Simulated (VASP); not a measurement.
A run of VASP 6.6.1 is set up as follows.

File POSCAR:

```
B4Sb3P
1.0
    3.5825565176      0.0000000000      0.0000000000
    0.0000000000      3.5825565176      0.0000000000
    0.0000000000      0.0000000000     10.1872683521
P B Sb
1 4 3
Direct
    0.0000000000      0.0000000000      0.0000000000
    0.0000000000      0.5000000000      0.8960907975
    0.5000000000      0.0000000000      0.6313066697
    0.0000000000      0.5000000000      0.3686933303
    0.5000000000      0.0000000000      0.1039092025
    0.5000000000      0.5000000000      0.7623765677
    0.0000000000      0.0000000000      0.5000000000
    0.5000000000      0.5000000000      0.2376234323
```

INCAR.step1

```
PREC = Accurate
ENCUT = 550
ISMEAR = 0
SIGMA = 0.01
LREAL = False
LASPH = True
NELM = 120
NBANDS = 26
GGA = PE
ALGO = Normal
EDIFF = 1E-5
LWAVE = True
LCHARG = False
GGA_COMPAT = False
```

INCAR.step2

```
PREC = Accurate
ENCUT = 550
EDIFF = 1E-6
ISMEAR = 0
SIGMA = 0.01
LREAL = False
LASPH = True
NELM = 120
ALGO = Normal
ISIF = 2
LWAVE = False
LCHARG = True
METAGGA = R2SCAN
LMIXTAU = True
LELF = True
LVHAR = True
NBANDS = 26
ISTART = 1
GGA_COMPAT = False
```

File KPOINTS:

```
regular mesh
0
Gamma
  8 8 4
```

Potentials or basis: VASP PAW PBE potentials, release 64 (P, B, Sb).

The run is started by

```bash
$ cat potpaw_PBE.64/P/POTCAR potpaw_PBE.64/B/POTCAR potpaw_PBE.64/Sb/POTCAR > POTCAR
$ cp INCAR.step1 INCAR
$ mpirun -np 1 vasp_std > vasp.out
$ cp INCAR.step2 INCAR
$ mpirun -np 1 vasp_std > vasp.out
```

Question: Predict the band gap on the k mesh.

Answer: 0.30 eV (least direct gap 0.34 eV).

Question: What does it give for the pressure?

Answer: 0.4 GPa.

Question: What does it give for the largest force?

Answer: 0.069 eV/Å.

Forces in eV/Å, atoms in the order of the input:
```
P    0.000  0.000  0.000
B    0.000  0.000  0.069
B    0.000  0.000  0.001
B    0.000  0.000 -0.001
B    0.000  0.000 -0.069
Sb   0.000  0.000  0.003
Sb   0.000  0.000  0.000
Sb   0.000  0.000 -0.003
```

Caveat: semilocal functionals underestimate gaps, and a narrow one can read as zero; the PAW data sets were made with another functional, which shifts forces and pressure a little; spin-orbit coupling is left out, which moves the levels of the heavy elements. A k mesh can miss the band edges.

Cost: the r2SCAN single point behind this (8 atoms in its input) took 6.3 min of wall time on one MPI rank of Intel Xeon Platinum 8259CL (Skylake/Cascade Lake). The host was shared with other jobs, which can slow a run.
